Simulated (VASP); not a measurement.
# Ge (Im-3m) in VASP: a series of runs, part 2 of 2

VASP 6.6.1.

## Step 3: Single point, PBE

This run uses another cell than the first one, of 23.74 Å³/atom.

INCAR

```
PREC = Accurate
ENCUT = 500
EDIFF = 1E-6
ISMEAR = 0
SIGMA = 0.1
LREAL = F
LASPH = T
NELM = 120
ALGO = Normal
ISIF = 2
LWAVE = F
LCHARG = T
GGA = PE
LELF = T
LVHAR = T
NBANDS = 28
GGA_COMPAT = F
```

KPOINTS

```
regular mesh
0
Gamma
  6 6 6
```

POSCAR

```
Ge
1.0
   -2.6113669330      2.6113669330      2.6113669330
    2.6113669330     -2.6113669330      2.6113669330
    2.6113669330      2.6113669330     -2.6113669330
Ge
3
Direct
    0.5000000000      0.0000000000      0.5000000000
    0.5000000000      0.5000000000      0.0000000000
    0.0000000000      0.5000000000      0.5000000000
```

Potentials or basis: VASP PAW PBE potentials, release 64 (Ge_d).

Command:

```
> cat potpaw_PBE.64/Ge_d/POTCAR > POTCAR
> mpirun -np 1 vasp_std > vasp.out
```

OUTCAR:

```text
PREC = Accurate
   ENCUT = 500
   EDIFF = 1E-6
   ISMEAR = 0
   LREAL = F
   LASPH = T
   NELM = 120
   ISIF = 2
   GGA = PE

 ion  position               nearest neighbor table
   1  0.500  0.000  0.500-   2 2.61   3 2.61   2 2.61   3 2.61
   2  0.500  0.500  0.000-   1 2.61   3 2.61   1 2.61   3 2.61
   3  0.000  0.500  0.500-   1 2.61   2 2.61   2 2.61   1 2.61

  LATTYP: Found a body centered cubic cell.
 ALAT       =     5.2227338660

  Lattice vectors:

 A1 = (  -2.6113669330,   2.6113669330,   2.6113669330)
 A2 = (   2.6113669330,  -2.6113669330,   2.6113669330)
 A3 = (   2.6113669330,   2.6113669330,  -2.6113669330)

Analysis of symmetry for initial positions (statically):
=====================================================================
 Subroutine PRICEL returns:
 Original cell was already a primitive cell.

 Routine SETGRP: Setting up the symmetry group for a
 body centered cubic supercell.

 Subroutine GETGRP returns: Found 48 space group operations
 (whereof 48 operations were pure point group operations)
 out of a pool of 48 trial point group operations.

The static configuration has the point symmetry O_h .

Analysis of symmetry for dynamics (positions and initial velocities):
=====================================================================
 Subroutine PRICEL returns:
 Original cell was already a primitive cell.

 Routine SETGRP: Setting up the symmetry group for a
 body centered cubic supercell.

 Subroutine GETGRP returns: Found 48 space group operations
 (whereof 48 operations were pure point group operations)
 out of a pool of 48 trial point group operations.

The dynamic configuration has the point symmetry O_h .

 Subroutine INISYM returns: Found 48 space group operations
 (whereof 48 operations are pure point group operations),
 and found     1 'primitive' translations

----------------------------------------------------------------------------------------

                                     Primitive cell

  volume of cell :      71.2301

  direct lattice vectors                    reciprocal lattice vectors
    -2.611366933  2.611366933  2.611366933     0.000000000  0.191470602  0.191470602
     2.611366933 -2.611366933  2.611366933     0.191470602  0.000000000  0.191470602
     2.611366933  2.611366933 -2.611366933     0.191470602  0.191470602  0.000000000

  length of vectors
     4.523020205  4.523020205  4.523020205     0.270780323  0.270780323  0.270780323

  position of ions in fractional coordinates (direct lattice)
     0.500000000  0.000000000  0.500000000
     0.500000000  0.500000000  0.000000000
     0.000000000  0.500000000  0.500000000

  ion indices of the primitive-cell ions
   primitive index   ion index
                 1           1
                 2           2
                 3           3

----------------------------------------------------------------------------------------

 KPOINTS: regular mesh

Automatic generation of k-mesh.
 Grid dimensions read from file:
 generate k-points for:    6    6    6

 Generating k-lattice:

  Cartesian coordinates                     Fractional coordinates (reciprocal lattice)
     0.000000000  0.031911767  0.031911767     0.166666667  0.000000000  0.000000000
     0.031911767  0.000000000  0.031911767     0.000000000  0.166666667  0.000000000
     0.031911767  0.031911767  0.000000000     0.000000000  0.000000000  0.166666667

  Length of vectors
     0.045130054  0.045130054  0.045130054

  Shift w.r.t. Gamma in fractional coordinates (k-lattice)
     0.000000000  0.000000000  0.000000000

 Subroutine IBZKPT returns following result:
 ===========================================

 Found     16 irreducible k-points:

 Following reciprocal coordinates:
            Coordinates               Weight
  0.000000  0.000000  0.000000      1.000000
  0.166667  0.000000  0.000000     12.000000
  0.333333  0.000000  0.000000     12.000000
  0.500000  0.000000  0.000000      6.000000
  0.166667  0.166667  0.000000     24.000000
  0.333333  0.166667 -0.000000     48.000000
[... 8 lines left out ...]
  0.500000  0.500000  0.333333     12.000000
  0.500000  0.500000  0.500000      1.000000
   k-points           NKPTS =     16   k-points in BZ     NKDIM =     16   number of bands    NBANDS=     28
   number of dos      NEDOS =    301   number of ions     NIONS =      3
   total plane-waves  NPLWV =  46656
   dimension x,y,z NGX =    36 NGY =   36 NGZ =   36
   dimension x,y,z NGXF=    72 NGYF=   72 NGZF=   72
   ions per type =               3
   NGX,Y,Z   is equivalent  to a cutoff of  13.23, 13.23, 13.23 a.u.
   NGXF,Y,Z  is equivalent  to a cutoff of  26.46, 26.46, 26.46 a.u.
 SYSTEM =  unknown system
   PREC   = accura    normal or accurate (medium, high low for compatibility)
   ISTART =      0    job   : 0-new  1-cont  2-samecut
   ICHARG =      2    charge: 1-file 2-atom 10-const
   ISPIN  =      1    spin polarized calculation?
   LNONCOLLINEAR =      F non collinear calculations
   LSORBIT =      F    spin-orbit coupling
   LASPH  =      T    aspherical Exc in radial PAW
   ENCUT  =  500.0 eV  36.75 Ry    6.06 a.u.   8.25  8.25  8.25*2*pi/ulx,y,z
   NELM   =    120;   NELMIN=  2; NELMDL= -5     # of ELM steps
   EDIFF  = 0.1E-05   stopping-criterion for ELM
   LREAL  =      F    real-space projection
   EDIFFG = 0.1E-04   stopping-criterion for IOM
   NSW    =      0    number of steps for IOM
   IBRION =     -1    ionic relax: 0-MD 1-quasi-New 2-CG
   NFREE  =      0    steps in history (QN), initial steepest desc. (CG)
   ISIF   =      2    stress and relaxation
   ISYM   =      2    0-nonsym 1-usesym 2-fastsym
   POTIM  = 0.5000    time-step for ionic-motion
   TEBEG  =    0.0;   TEEND  =   0.0 temperature during run
   PSTRESS=    0.0 pullay stress
   NELECT =      42.0000    total number of electrons
   NUPDOWN=      -1.0000    fix difference up-down
   EMIN   =  10.00;   EMAX   =-10.00  energy-range for DOS
   EFERMI =   0.00;   METHOD = LEGACY
   ISMEAR =     0;   SIGMA  =   0.10  broadening in eV -4-tet -1-fermi 0-gaus
   EFERMI_NEDOS =   21; number of points for ismear=-14 and -15
   IALGO  =     38    algorithm
   IMIX   =      4    mixing-type and parameters
     AMIX     =   0.40;   BMIX     =  1.00
     AMIX_MAG =   1.60;   BMIX_MAG =  1.00
  volume/ion in A,a.u.               =      23.74       160.23
  Fermi-wavevector in a.u.,A,eV,Ry     =   1.372788  2.594192 25.640804  1.884546
  Thomas-Fermi vector in A             =   2.498363
   LORBIT       =      0    0 simple, 1 ext, 2 COOP (PROOUT), +10 PAW based schemes
   GGA     = PE    functional components
   LHFCALC =     F    Hartree Fock is set to
   AEXX    =    0.0000 exact exchange contribution
   IVDW    =     0    specifies the selected vdW correction
   LEPSILON=     F    determine dielectric tensor
   LRPA    =     F    only Hartree local field effects (RPA)
 non-spin polarized calculation
 Gauss-broadening in eV      SIGMA  =   0.10
  energy-cutoff  :      500.00
  volume of cell :       71.23
 maximum number of plane-waves:      1865
 NGX is ok and might be reduce to    36
   NGX = 17   NGY = 17   NGZ = 17

 number of electron      42.0000047 magnetization

 Free energy of the ion-electron system (eV)
  ---------------------------------------------------
  ext. energy  EPLUGINS =         0.00000000
  ---------------------------------------------------
  free energy    TOTEN  =       -11.88331692 eV

  energy without entropy =      -11.87785926  energy(sigma->0) =      -11.88058809

 E-fermi :   4.5220     XC(G=0):  -9.9664

 val. band max:        4.4440423457   @ k =   0.1667   0.0000   0.0000
 cond. band min:       4.5947208974   @ k =  -0.3333   0.5000   0.1667
 fundamental gap:      0.1506785516
 Fermi energy:         4.5220313548

 k-point     1 :       0.0000    0.0000    0.0000
  band No.  band energies     occupation
      1     -20.3980      2.00000
      2     -20.3980      2.00000
      3     -20.3377      2.00000
      4     -20.3075      2.00000
      5     -20.3075      2.00000
      6     -20.3075      2.00000
[... 20 lines left out ...]
     27       8.7628      0.00000
     28       9.5067      0.00000
[... 435 lines left out ...]
 k-point    16 :       0.5000    0.5000    0.5000
  band No.  band energies     occupation
      1     -20.4139      2.00000
      2     -20.3530      2.00000
      3     -20.3530      2.00000
      4     -20.2936      2.00000
      5     -20.2936      2.00000
      6     -20.2936      2.00000
[... 20 lines left out ...]
     27      12.9020      0.00000
     28      12.9020      0.00000

------------------------ aborting loop because EDIFF is reached ----------------------------------------

  FORCE on cell =-STRESS in cart. coord.  units (eV):
  Direction    XX          YY          ZZ          XY          YZ          ZX
  --------------------------------------------------------------------------------------
  -------------------------------------------------------------------------------------
  Total       -0.0393178     -0.0393178     -0.0393178      0.0000000      0.0000000      0.0000000
  in kB       -0.8843750     -0.8843750     -0.8843750      0.0000000      0.0000000      0.0000000
  external PRESSURE =      -0.8843750 kB  Pullay stress =       0.0000000 kB

 VOLUME and BASIS-vectors are now :
 -----------------------------------------------------------------------------
  energy-cutoff  :      500.00
  volume of cell :       71.23
      direct lattice vectors                 reciprocal lattice vectors
    -2.611366933  2.611366933  2.611366933     0.000000000  0.191470602  0.191470602
     2.611366933 -2.611366933  2.611366933     0.191470602  0.000000000  0.191470602
     2.611366933  2.611366933 -2.611366933     0.191470602  0.191470602  0.000000000

 POSITION                                       TOTAL-FORCE (eV/Angst)
 -----------------------------------------------------------------------------------
      0.00000      2.61137      0.00000        -0.000000      0.000000     -0.000000
      0.00000      0.00000      2.61137         0.000000     -0.000000      0.000000
      2.61137      0.00000      0.00000        -0.000000     -0.000000      0.000000
 -----------------------------------------------------------------------------------
    total drift:                                0.000000      0.000000     -0.000000

  FREE ENERGIE OF THE ION-ELECTRON SYSTEM (eV)
  ---------------------------------------------------
  free  energy   TOTEN  =       -11.8833169192 eV

  energy  without entropy=      -11.8778592630  energy(sigma->0) =      -11.88058809
```

stdout:

```text
POSCAR found type information on POSCAR Ge
 POSCAR found :  1 types and       3 ions
 scaLAPACK will be used
 LDA part: xc-table for (Slater+PW92), standard interpolation
 POSCAR, INCAR and KPOINTS ok, starting setup
 FFT: planning ... GRIDC
 FFT: planning ... GRID_SOFT
 FFT: planning ... GRID
 WAVECAR not read
 entering main loop
```

It took 21 s on 1 thread of Intel Xeon Platinum 8375C at 2.90GHz (Ice Lake), shared host; peak memory 0.2 GiB.

Results:

```
Free energy            : -11.8833 eV
Pressure               : -0.1 GPa
Band gap on the k mesh : zero (bands 21 and 22 overlap by 1.39 eV)
```

Levels at points of the mesh, in eV from the Fermi level:
| k point | band 18 | band 19 | band 20 | band 21 | band 22 | band 23 | band 24 | band 25 |
| --- | --- | --- | --- | --- | --- | --- | --- | --- |
| (0.00, 0.00, 0.00) | -4.50 | -2.72 | -2.72 | -2.72 | 0.91 | 0.91 | 0.91 | 4.24 |
| (0.50, 0.00, 0.00) | -6.03 | -3.46 | -1.59 | -0.44 | 0.72 | 2.15 | 2.75 | 3.60 |
| (0.50, 0.50, 0.50) | -4.84 | -4.84 | -4.84 | -3.96 | 2.82 | 2.82 | 2.82 | 6.74 |

## Step 4: Relaxation of cell and atoms, PBE

INCAR

```
ALGO = Normal
EDIFF = 1E-7
EDIFFG = -0.04
ENCUT = 500
GGA = PE
GGA_COMPAT = False
IBRION = 2
ISIF = 3
ISMEAR = 0
LASPH = True
LCHARG = False
LREAL = False
LWAVE = False
NELM = 120
NELMIN = 4
NSW = 90
PREC = Accurate
SIGMA = 0.1
```

KPOINTS

```
k-points
0
Gamma
  6 6 6
```

POSCAR

```
Ge
1.0
   -2.4000000000      2.4000000000      2.4000000000
    2.4000000000     -2.4000000000      2.4000000000
    2.4000000000      2.4000000000     -2.4000000000
Ge
3
Direct
    0.5000000000      0.0000000000      0.5000000000
    0.5000000000      0.5000000000      0.0000000000
    0.0000000000      0.5000000000      0.5000000000
```

Potentials or basis: VASP PAW PBE potentials, release 64 (Ge_d).

Command:

```
> cat potpaw_PBE.64/Ge_d/POTCAR > POTCAR
> mpirun -np 1 vasp_std > vasp.out
```

OUTCAR:

```text
EDIFF = 1E-7
   EDIFFG = -0.04
   ENCUT = 500
   GGA = PE
   IBRION = 2
   ISIF = 3
   ISMEAR = 0
   LASPH = True
   LREAL = False
   NELM = 120
   NELMIN = 4
   NSW = 90
   PREC = Accurate

 ion  position               nearest neighbor table
   1  0.500  0.000  0.500-   2 2.40   3 2.40   2 2.40   3 2.40
   2  0.500  0.500  0.000-   1 2.40   3 2.40   1 2.40   3 2.40
   3  0.000  0.500  0.500-   1 2.40   2 2.40   2 2.40   1 2.40

  LATTYP: Found a body centered cubic cell.
 ALAT       =     4.8000000000

  Lattice vectors:

 A1 = (  -2.4000000000,   2.4000000000,   2.4000000000)
 A2 = (   2.4000000000,  -2.4000000000,   2.4000000000)
 A3 = (   2.4000000000,   2.4000000000,  -2.4000000000)

Analysis of symmetry for initial positions (statically):
=====================================================================
 Subroutine PRICEL returns:
 Original cell was already a primitive cell.

 Routine SETGRP: Setting up the symmetry group for a
 body centered cubic supercell.

 Subroutine GETGRP returns: Found 48 space group operations
 (whereof 48 operations were pure point group operations)
 out of a pool of 48 trial point group operations.

The static configuration has the point symmetry O_h .

Analysis of symmetry for dynamics (positions and initial velocities):
=====================================================================
 Subroutine PRICEL returns:
 Original cell was already a primitive cell.

 Routine SETGRP: Setting up the symmetry group for a
 body centered cubic supercell.

 Subroutine GETGRP returns: Found 48 space group operations
 (whereof 48 operations were pure point group operations)
 out of a pool of 48 trial point group operations.

The dynamic configuration has the point symmetry O_h .

 Subroutine INISYM returns: Found 48 space group operations
 (whereof 48 operations are pure point group operations),
 and found     1 'primitive' translations

[... 108 lines left out ...]
  volume/ion in A,a.u.               =      18.43       124.39
  Fermi-wavevector in a.u.,A,eV,Ry     =   1.493688  2.822662 30.356029  2.231105
  Thomas-Fermi vector in A             =   2.606057
   LORBIT       =      0    0 simple, 1 ext, 2 COOP (PROOUT), +10 PAW based schemes
   GGA     = PE    functional components
   LHFCALC =     F    Hartree Fock is set to
   AEXX    =    0.0000 exact exchange contribution
   IVDW    =     0    specifies the selected vdW correction
   LEPSILON=     F    determine dielectric tensor
   LRPA    =     F    only Hartree local field effects (RPA)
 conjugate gradient relaxation of ions
 non-spin polarized calculation
 Gauss-broadening in eV      SIGMA  =   0.10
  energy-cutoff  :      500.00
  volume of cell :       55.30
 maximum number of plane-waves:      1433
   NGX = 15   NGY = 15   NGZ = 15

--------------------------------------- Ionic step        1  -------------------------------------------

 number of electron      41.9999998 magnetization

 Free energy of the ion-electron system (eV)
  ---------------------------------------------------
  ext. energy  EPLUGINS =         0.00000000
  ---------------------------------------------------
  free energy    TOTEN  =       -10.98019445 eV

  energy without entropy =      -10.97377418  energy(sigma->0) =      -10.97698431

------------------------ aborting loop because EDIFF is reached ----------------------------------------

  FORCE on cell =-STRESS in cart. coord.  units (eV):
  Direction    XX          YY          ZZ          XY          YZ          ZX
  --------------------------------------------------------------------------------------
  -------------------------------------------------------------------------------------
  Total        7.7983711      7.7983711      7.7983711      0.0000000      0.0000000      0.0000000
  in kB      225.9543795    225.9543795    225.9543795      0.0000000      0.0000000      0.0000000
  external PRESSURE =     225.9543795 kB  Pullay stress =       0.0000000 kB
[... 24 lines left out ...]
--------------------------------------- Ionic step        2  -------------------------------------------

 number of electron      41.9999947 magnetization

 E-fermi :   3.7674     XC(G=0):  -9.5095

 val. band max:        3.7116350034   @ k =   0.1667   0.0000   0.0000
 cond. band min:       3.8268231587   @ k =  -0.3333   0.5000   0.1667
 fundamental gap:      0.1151881553
 Fermi energy:         3.7673949488

 k-point     1 :       0.0000    0.0000    0.0000
  band No.  band energies     occupation
      1     -21.1861      2.00000
      2     -21.1861      2.00000
      3     -21.1537      2.00000
      4     -21.1200      2.00000
      5     -21.1200      2.00000
      6     -21.1200      2.00000
[... 473 lines left out ...]
--------------------------------------- Ionic step        3  -------------------------------------------

 number of electron      42.0000083 magnetization

 Free energy of the ion-electron system (eV)
  ---------------------------------------------------
  ext. energy  EPLUGINS =         0.00000000
  ---------------------------------------------------
  free energy    TOTEN  =       -11.85444753 eV

  energy without entropy =      -11.84914856  energy(sigma->0) =      -11.85179805

 E-fermi :   4.5908     XC(G=0): -10.0067

 val. band max:        4.5100389390   @ k =   0.1667   0.0000   0.0000
 cond. band min:       4.6647999304   @ k =  -0.3333   0.5000   0.1667
 fundamental gap:      0.1547609915
 Fermi energy:         4.5907669314

 k-point     1 :       0.0000    0.0000    0.0000
  band No.  band energies     occupation
      1     -20.3255      2.00000
      2     -20.3255      2.00000
      3     -20.2627      2.00000
      4     -20.2326      2.00000
      5     -20.2326      2.00000
      6     -20.2326      2.00000
[... 467 lines left out ...]
  FREE ENERGIE OF THE ION-ELECTRON SYSTEM (eV)
  ---------------------------------------------------
  free  energy   TOTEN  =       -11.8544475282 eV

  energy  without entropy=      -11.8491485634  energy(sigma->0) =      -11.85179805

 reached required accuracy - stopping structural energy minimisation
```

OSZICAR:

```text
N       E                     dE             d eps       ncg     rms          rms(c)
DAV:   1     0.280670614810E+03    0.28067E+03   -0.22330E+04   890   0.482E+03
DAV:   2     0.280149467234E+02   -0.25266E+03   -0.24984E+03   800   0.623E+02
DAV:   3    -0.989012891180E+01   -0.37905E+02   -0.37675E+02   977   0.177E+02
DAV:   4    -0.111478800117E+02   -0.12578E+01   -0.12556E+01   849   0.404E+01
[... 30 lines left out ...]
DAV:   5    -0.118544028753E+02    0.40882E-03   -0.20630E-03   899   0.402E-01    0.212E-01
DAV:   6    -0.118544509238E+02   -0.48049E-04   -0.22640E-04  1150   0.150E-01    0.136E-02
DAV:   7    -0.118544473974E+02    0.35264E-05   -0.12498E-05  1031   0.539E-02    0.347E-03
DAV:   8    -0.118544475278E+02   -0.13038E-06   -0.13180E-06   815   0.158E-02    0.109E-03
DAV:   9    -0.118544475282E+02   -0.40109E-09   -0.16524E-07   456   0.769E-03
   3 F= -.11854448E+02 E0= -.11851798E+02  d E =-.874253E+00
```

Run time: 42 s. Hardware: 1 thread of Intel Xeon Platinum 8375C at 2.90GHz (Ice Lake), shared host; peak memory 0.17 GiB.

Results:

- Free energy: -11.8544 eV
- Relaxed volume: 23.54 Å³/atom
- Relaxed cell: a = 4.510 Å, b = 4.510 Å, c = 4.510 Å, α = 109.47°, β = 109.47°, γ = 109.47°
- Space group after relaxing (to 0.1 Å): Im-3m (No. 229)
- Energy gained by relaxing: 291.4 meV/atom
- Ionic steps: 3
- Pressure after relaxing: 0.2 GPa
- Band gap on the k mesh: zero (bands 21 and 22 overlap by 1.42 eV)

Step by step:
| step | energy change (eV) | largest force (eV/Å) | pressure (GPa) | volume (Å³) |
| --- | --- | --- | --- | --- |
| 1 | 0.0000 | 0.0000 | 22.60 | 55.30 |
| 2 | -0.7571 | 0.0000 | -4.26 | 78.82 |
| 3 | -0.8743 | 0.0000 | 0.20 | 70.61 |

Final structure:
```
CELL_PARAMETERS angstrom
-2.60373 2.60373 2.60373
2.60373 -2.60373 2.60373
2.60373 2.60373 -2.60373
ATOMIC_POSITIONS crystal
Ge 0.50000 0.00000 0.50000
Ge 0.50000 0.50000 0.00000
Ge 0.00000 0.50000 0.50000
```

Caveat: the volume moved by over 15 % at a fixed basis, so the end points are rough.

## Step 5: Summary

```tsv
task	cell	gap on the mesh (eV)	pressure (GPa)
single point	a = 4.157 Å, angles 109.5°, 3 atoms	none	22.6
single point	a = 4.523 Å, angles 109.5°, 3 atoms	none	-0.1
relaxation of cell and atoms	relaxed from a = 4.157 Å, angles 109.5°, 3 atoms	none	0.2
```

Alike in all rows: level PBE; potentials or basis VASP PAW PBE potentials, release 64 (Ge_d); no spin polarisation; k mesh 6 × 6 × 6; cutoff (eV) 500; smearing gaussian 0.1 eV.

Caveats: the cell stands under pressure (at least some runs); the volume moved by over 15 % at a fixed basis, so the end points are rough (at least some runs).

Total energies depend on the potentials used, so only differences within one code and one set of settings carry meaning.

The gap in the log of VASP goes by the Fermi energy; the results here count the filled bands.